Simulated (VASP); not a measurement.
# HfV2 (Fd-3m) in VASP: a series of runs

The runs below take HfV2 through single point, with LDA.

Everything below comes from runs of VASP 6.6.1. Logs are shortened: lines on timing, memory, paths and dates and some standing lists are left out, and cuts for length are marked.

## Step 1: The cell of the first run

The structure is cubic, space group Fd-3m (No. 227). The conventional cell has a = 7.387 Å, b = 7.387 Å, c = 7.387 Å, α = 90.00°, β = 90.00°, γ = 90.00°. Within 4.0 Å of Hf (site symmetry -43m) lie 12 V at 3.06 Å and 4 Hf at 3.20 Å. Within 3.4 Å of V (site symmetry -3m) lie 6 V at 2.61 Å and 6 Hf at 3.06 Å.

## Step 2: Single point, LDA

Input file INCAR:

```
ALGO = Normal
EDIFF = 1E-6
ENCUT = 500
GGA = CA
GGA_COMPAT = False
ISIF = 2
ISMEAR = -1
LASPH = True
LCHARG = True
LELF = True
LREAL = False
LVHAR = True
LWAVE = False
NBANDS = 45
NELM = 120
PREC = Accurate
SIGMA = 0.05
```

Input file KPOINTS:

```
k-points
0
Gamma
  6 6 6
```

Input file POSCAR:

```
HfV2
1.0
    0.0000000000      3.6935000000      3.6935000000
    3.6935000000      0.0000000000      3.6935000000
    3.6935000000      3.6935000000      0.0000000000
Hf V
2 4
Direct
    0.5000000000      0.5000000000      0.5000000000
    0.7500000000      0.7500000000      0.7500000000
    0.1250000000      0.1250000000      0.1250000000
    0.6250000000      0.1250000000      0.1250000000
    0.1250000000      0.1250000000      0.6250000000
    0.1250000000      0.6250000000      0.1250000000
```

Potentials or basis: VASP PAW LDA potentials, release 64 (Hf_pv, V_sv).

Command:

```bash
> cat potpaw_LDA.64/Hf_pv/POTCAR potpaw_LDA.64/V_sv/POTCAR > POTCAR
> mpirun -np 1 vasp_std > vasp.out
```

OUTCAR:

```text
EDIFF = 1E-6
   ENCUT = 500
   GGA = CA
   ISIF = 2
   ISMEAR = -1
   LASPH = True
   LREAL = False
   NELM = 120
   PREC = Accurate

 ion  position               nearest neighbor table
   1  0.500  0.500  0.500-   3 3.06   5 3.06   6 3.06   3 3.06   4 3.06   5 3.06   3 3.06   4 3.06
                             6 3.06   4 3.06   5 3.06   6 3.06   2 3.20   2 3.20   2 3.20   2 3.20
   2  0.750  0.750  0.750-   4 3.06   5 3.06   6 3.06   3 3.06   4 3.06   6 3.06   3 3.06   4 3.06
                             5 3.06   3 3.06   5 3.06   6 3.06   1 3.20   1 3.20   1 3.20   1 3.20
   3  0.125  0.125  0.125-   4 2.61   5 2.61   6 2.61   5 2.61   6 2.61   4 2.61   1 3.06   2 3.06
                             1 3.06   2 3.06   1 3.06   2 3.06
   4  0.625  0.125  0.125-   3 2.61   5 2.61   6 2.61   3 2.61   5 2.61   6 2.61   2 3.06   1 3.06
                             1 3.06   2 3.06   2 3.06   1 3.06
   5  0.125  0.125  0.625-   3 2.61   3 2.61   4 2.61   6 2.61   6 2.61   4 2.61   1 3.06   2 3.06
                             1 3.06   2 3.06   1 3.06   2 3.06
   6  0.125  0.625  0.125-   3 2.61   5 2.61   3 2.61   4 2.61   5 2.61   4 2.61   2 3.06   1 3.06
                             2 3.06   2 3.06   1 3.06   1 3.06

  LATTYP: Found a face centered cubic cell.
 ALAT       =     7.3870000000

  Lattice vectors:

 A1 = (   0.0000000000,   3.6935000000,   3.6935000000)
 A2 = (   3.6935000000,   0.0000000000,   3.6935000000)
 A3 = (   3.6935000000,   3.6935000000,   0.0000000000)

Analysis of symmetry for initial positions (statically):
=====================================================================
 Subroutine PRICEL returns:
 Original cell was already a primitive cell.

 Routine SETGRP: Setting up the symmetry group for a
 face centered cubic supercell.

 Subroutine GETGRP returns: Found 48 space group operations
 (whereof 24 operations were pure point group operations)
 out of a pool of 48 trial point group operations.

The static configuration has the point symmetry T_d .
 The point group associated with its full space group is O_h .

Analysis of symmetry for dynamics (positions and initial velocities):
=====================================================================
 Subroutine PRICEL returns:
 Original cell was already a primitive cell.

 Routine SETGRP: Setting up the symmetry group for a
 face centered cubic supercell.

 Subroutine GETGRP returns: Found 48 space group operations
 (whereof 24 operations were pure point group operations)
 out of a pool of 48 trial point group operations.

The dynamic configuration has the point symmetry T_d .
 The point group associated with its full space group is O_h .

 Subroutine INISYM returns: Found 48 space group operations
 (whereof 24 operations are pure point group operations),
 and found     1 'primitive' translations

----------------------------------------------------------------------------------------

                                     Primitive cell

  volume of cell :     100.7730

  direct lattice vectors                    reciprocal lattice vectors
     0.000000000  3.693500000  3.693500000    -0.135372952  0.135372952  0.135372952
     3.693500000  0.000000000  3.693500000     0.135372952 -0.135372952  0.135372952
     3.693500000  3.693500000  0.000000000     0.135372952  0.135372952 -0.135372952

  length of vectors
     5.223397793  5.223397793  5.223397793     0.234472832  0.234472832  0.234472832

  position of ions in fractional coordinates (direct lattice)
     0.500000000  0.500000000  0.500000000
     0.750000000  0.750000000  0.750000000
     0.125000000  0.125000000  0.125000000
     0.625000000  0.125000000  0.125000000
     0.125000000  0.125000000  0.625000000
     0.125000000  0.625000000  0.125000000

  ion indices of the primitive-cell ions
   primitive index   ion index
                 1           1
                 2           2
                 3           3
                 4           4
                 5           5
                 6           6

----------------------------------------------------------------------------------------

 KPOINTS: k-points

Automatic generation of k-mesh.
 Grid dimensions read from file:
 generate k-points for:    6    6    6

 Generating k-lattice:

  Cartesian coordinates                     Fractional coordinates (reciprocal lattice)
    -0.022562159  0.022562159  0.022562159     0.166666667  0.000000000  0.000000000
     0.022562159 -0.022562159  0.022562159     0.000000000  0.166666667  0.000000000
     0.022562159  0.022562159 -0.022562159     0.000000000  0.000000000  0.166666667

  Length of vectors
     0.039078805  0.039078805  0.039078805

  Shift w.r.t. Gamma in fractional coordinates (k-lattice)
     0.000000000  0.000000000  0.000000000

 Subroutine IBZKPT returns following result:
 ===========================================

 Found     16 irreducible k-points:

 Following reciprocal coordinates:
            Coordinates               Weight
  0.000000  0.000000  0.000000      1.000000
  0.166667  0.000000  0.000000      8.000000
  0.333333  0.000000  0.000000      8.000000
  0.500000  0.000000  0.000000      4.000000
  0.166667  0.166667  0.000000      6.000000
  0.333333  0.166667  0.000000     24.000000
[... 8 lines left out ...]
 -0.333333  0.333333  0.166667     24.000000
 -0.333333  0.500000  0.166667     12.000000
   k-points           NKPTS =     16   k-points in BZ     NKDIM =     16   number of bands    NBANDS=     45
   number of dos      NEDOS =    301   number of ions     NIONS =      6
   total plane-waves  NPLWV =  64000
   dimension x,y,z NGX =    40 NGY =   40 NGZ =   40
   dimension x,y,z NGXF=    80 NGYF=   80 NGZF=   80
   ions per type =               2   4
   NGX,Y,Z   is equivalent  to a cutoff of  12.73, 12.73, 12.73 a.u.
   NGXF,Y,Z  is equivalent  to a cutoff of  25.46, 25.46, 25.46 a.u.
 SYSTEM =  unknown system
   PREC   = accura    normal or accurate (medium, high low for compatibility)
   ISTART =      0    job   : 0-new  1-cont  2-samecut
   ICHARG =      2    charge: 1-file 2-atom 10-const
   ISPIN  =      1    spin polarized calculation?
   LNONCOLLINEAR =      F non collinear calculations
   LSORBIT =      F    spin-orbit coupling
   LASPH  =      T    aspherical Exc in radial PAW
   ENCUT  =  500.0 eV  36.75 Ry    6.06 a.u.   9.52  9.52  9.52*2*pi/ulx,y,z
   NELM   =    120;   NELMIN=  2; NELMDL= -5     # of ELM steps
   EDIFF  = 0.1E-05   stopping-criterion for ELM
   LREAL  =      F    real-space projection
   EDIFFG = 0.1E-04   stopping-criterion for IOM
   NSW    =      0    number of steps for IOM
   IBRION =     -1    ionic relax: 0-MD 1-quasi-New 2-CG
   NFREE  =      0    steps in history (QN), initial steepest desc. (CG)
   ISIF   =      2    stress and relaxation
   ISYM   =      2    0-nonsym 1-usesym 2-fastsym
   POTIM  = 0.5000    time-step for ionic-motion
   TEBEG  =    0.0;   TEEND  =   0.0 temperature during run
   PSTRESS=    0.0 pullay stress
   NELECT =      72.0000    total number of electrons
   NUPDOWN=      -1.0000    fix difference up-down
   EMIN   =  10.00;   EMAX   =-10.00  energy-range for DOS
   EFERMI =   0.00;   METHOD = LEGACY
   ISMEAR =    -1;   SIGMA  =   0.05  broadening in eV -4-tet -1-fermi 0-gaus
   EFERMI_NEDOS =   21; number of points for ismear=-14 and -15
   IALGO  =     38    algorithm
   IMIX   =      4    mixing-type and parameters
     AMIX     =   0.40;   BMIX     =  1.00
     AMIX_MAG =   1.60;   BMIX_MAG =  1.00
  volume/ion in A,a.u.               =      16.80       113.34
  Fermi-wavevector in a.u.,A,eV,Ry     =   1.463539  2.765687 29.142940  2.141946
  Thomas-Fermi vector in A             =   2.579622
   LORBIT       =      0    0 simple, 1 ext, 2 COOP (PROOUT), +10 PAW based schemes
   GGA     = CA    functional components
   LHFCALC =     F    Hartree Fock is set to
   AEXX    =    0.0000 exact exchange contribution
   IVDW    =     0    specifies the selected vdW correction
   LEPSILON=     F    determine dielectric tensor
   LRPA    =     F    only Hartree local field effects (RPA)
 non-spin polarized calculation
  energy-cutoff  :      500.00
  volume of cell :      100.77
 maximum number of plane-waves:      2637
 NGX is ok and might be reduce to    40

 number of electron      71.9999971 magnetization

 Free energy of the ion-electron system (eV)
  ---------------------------------------------------
  ext. energy  EPLUGINS =         0.00000000
  ---------------------------------------------------
  free energy    TOTEN  =       -60.60207154 eV

  energy without entropy =      -60.47446058  energy(sigma->0) =      -60.53826606

 E-fermi :   6.7630     XC(G=0): -12.3289

 val. band max:        6.7511808667   @ k =   0.5000   0.0000   0.0000
 cond. band min:       6.7698291271   @ k =   0.5000   0.3333   0.0000
 fundamental gap:      0.0186482604
 Fermi energy:         6.7630260125

 k-point     1 :       0.0000    0.0000    0.0000
  band No.  band energies     occupation
      1     -55.9887      2.00000
      2     -55.8230      2.00000
      3     -55.8230      2.00000
      4     -55.8230      2.00000
      5     -30.7711      2.00000
      6     -30.4014      2.00000
[... 37 lines left out ...]
     44       8.8846      0.00000
     45       8.8846      0.00000

 k-point     2 :       0.1667    0.0000    0.0000
  band No.  band energies     occupation
      1     -55.9806      2.00000
      2     -55.8313      2.00000
      3     -55.8230      2.00000
      4     -55.8230      2.00000
      5     -30.7325      2.00000
      6     -30.3885      2.00000
[... 37 lines left out ...]
     44       8.8570      0.00000
     45       8.9606      0.00000

 k-point     3 :       0.3333    0.0000    0.0000
  band No.  band energies     occupation
      1     -55.9610      2.00000
      2     -55.8514      2.00000
      3     -55.8230      2.00000
      4     -55.8230      2.00000
      5     -30.6507      2.00000
      6     -30.3562      2.00000
[... 613 lines left out ...]
     44       9.2238      0.00000
     45       9.4253      0.00000

 k-point    16 :      -0.3333    0.5000    0.1667
  band No.  band energies     occupation
      1     -55.9065      2.00000
      2     -55.9065      2.00000
      3     -55.8231      2.00000
      4     -55.8231      2.00000
      5     -30.4289      2.00000
      6     -30.4289      2.00000
[... 37 lines left out ...]
     44       9.1380      0.00000
     45       9.4156      0.00000

------------------------ aborting loop because EDIFF is reached ----------------------------------------

  FORCE on cell =-STRESS in cart. coord.  units (eV):
  Direction    XX          YY          ZZ          XY          YZ          ZX
  --------------------------------------------------------------------------------------
  -------------------------------------------------------------------------------------
  Total       -8.8840169     -8.8840169     -8.8840169     -0.0000000     -0.0000000      0.0000000
  in kB     -141.2458357   -141.2458357   -141.2458357     -0.0000000     -0.0000000      0.0000000
  external PRESSURE =    -141.2458357 kB  Pullay stress =       0.0000000 kB

 VOLUME and BASIS-vectors are now :
 -----------------------------------------------------------------------------
  energy-cutoff  :      500.00
  volume of cell :      100.77
      direct lattice vectors                 reciprocal lattice vectors
     0.000000000  3.693500000  3.693500000    -0.135372952  0.135372952  0.135372952
     3.693500000  0.000000000  3.693500000     0.135372952 -0.135372952  0.135372952
     3.693500000  3.693500000  0.000000000     0.135372952  0.135372952 -0.135372952

 POSITION                                       TOTAL-FORCE (eV/Angst)
 -----------------------------------------------------------------------------------
      3.69350      3.69350      3.69350        -0.000000     -0.000000     -0.000000
      5.54025      5.54025      5.54025         0.000000      0.000000      0.000000
      0.92337      0.92337      0.92337         0.000000      0.000000      0.000000
      0.92337      2.77012      2.77012         0.000000      0.000000     -0.000000
      2.77012      2.77012      0.92337         0.000000      0.000000     -0.000000
      2.77012      0.92337      2.77012         0.000000      0.000000      0.000000
 -----------------------------------------------------------------------------------
    total drift:                                0.000000      0.000000      0.000000

  FREE ENERGIE OF THE ION-ELECTRON SYSTEM (eV)
  ---------------------------------------------------
  free  energy   TOTEN  =       -60.6020715357 eV

  energy  without entropy=      -60.4744605782  energy(sigma->0) =      -60.53826606
```

Run time: 2 min. Hardware: 1 thread of Intel Xeon 8481C, shared host; peak memory 0.23 GiB.

What came out:

| Quantity | Value |
| --- | --- |
| Free energy | -60.6021 eV |
| Pressure | -14.1 GPa |
| Band gap on the k mesh | zero (bands 36 and 37 overlap by 0.63 eV) |

Levels at points of the mesh, in eV from the Fermi level:
```
           k point  band 33  band 34  band 35  band 36  band 37  band 38  band 39  band 40
(0.00, 0.00, 0.00)    -0.29    -0.29     0.46     0.46     0.46     1.58     1.58     1.58
(0.50, 0.00, 0.00)    -0.27    -0.24    -0.24    -0.01     0.03     0.03     1.97     1.97
(0.50, 0.50, 0.00)    -0.37    -0.37    -0.32    -0.32    -0.04    -0.04     0.60     0.60
```

Caveat: the cell stands under tension; spin-orbit coupling is left out, which moves the levels of the heavy elements.

## Step 3: Single point, LDA, collinear spin, ferromagnetic start

Input file INCAR:

```
SYSTEM = HfV2
PREC = Accurate
ENCUT = 500
EDIFF = 1E-6
ISMEAR = -1
SIGMA = 0.05
LREAL = .FALSE.
LASPH = .TRUE.
NELM = 200
ALGO = Normal
ISIF = 2
LWAVE = .FALSE.
LCHARG = .FALSE.
ISPIN = 2
MAGMOM = 0 0 3 3 3 3
LORBIT = 11
LMAXMIX = 4
NBANDS = 49
GGA_COMPAT = .FALSE.
```

Input file KPOINTS:

```
Automatic mesh
0
G
  6 6 6
  0 0 0
```

POSCAR is that of step 2.

Potentials or basis: VASP PAW LDA potentials, release 64 (Hf_pv, V_sv).

Command:

```bash
> cat potpaw_LDA.64/Hf_pv/POTCAR potpaw_LDA.64/V_sv/POTCAR > POTCAR
> mpirun -np 1 vasp_std > vasp.out
```

It took 3.9 min on 1 thread of Intel Xeon 8481C, shared host; peak memory 0.27 GiB.

The run converged. Its results:

* Free energy: -60.6021 eV
* Pressure: -14.1 GPa
* Band gap on the k mesh: zero (filled and empty bands overlap)
* Net moment: -0.02 μB per cell
* Valence electrons inside the program's atomic spheres: Hf 8.35; V 11.63

Levels at points of the mesh, in eV from the Fermi level:
Spin up:
| k point | band 32 | band 33 | band 34 | band 35 | band 36 | band 37 | band 38 | band 39 | band 40 | band 41 |
| --- | --- | --- | --- | --- | --- | --- | --- | --- | --- | --- |
| (0.00, 0.00, 0.00) | -0.60 | -0.29 | -0.29 | 0.46 | 0.46 | 0.46 | 1.58 | 1.58 | 1.58 | 1.93 |
| (0.50, 0.00, 0.00) | -0.43 | -0.27 | -0.24 | -0.24 | -0.01 | 0.04 | 0.04 | 1.97 | 1.97 | 2.00 |
| (0.50, 0.50, 0.00) | -0.82 | -0.37 | -0.37 | -0.32 | -0.32 | -0.04 | -0.04 | 0.61 | 0.61 | 1.94 |
Spin down:
```tsv
k point	band 34	band 35	band 36	band 37	band 38	band 39
(0.00, 0.00, 0.00)	-0.29	0.46	0.46	0.46	1.58	1.58
(0.50, 0.00, 0.00)	-0.25	-0.25	-0.01	0.03	0.03	1.97
(0.50, 0.50, 0.00)	-0.37	-0.32	-0.32	-0.05	-0.05	0.60
```

Caveat: the cell stands under tension; the moments typed at the start vanished in this run; spin-orbit coupling is left out, which moves the levels of the heavy elements.
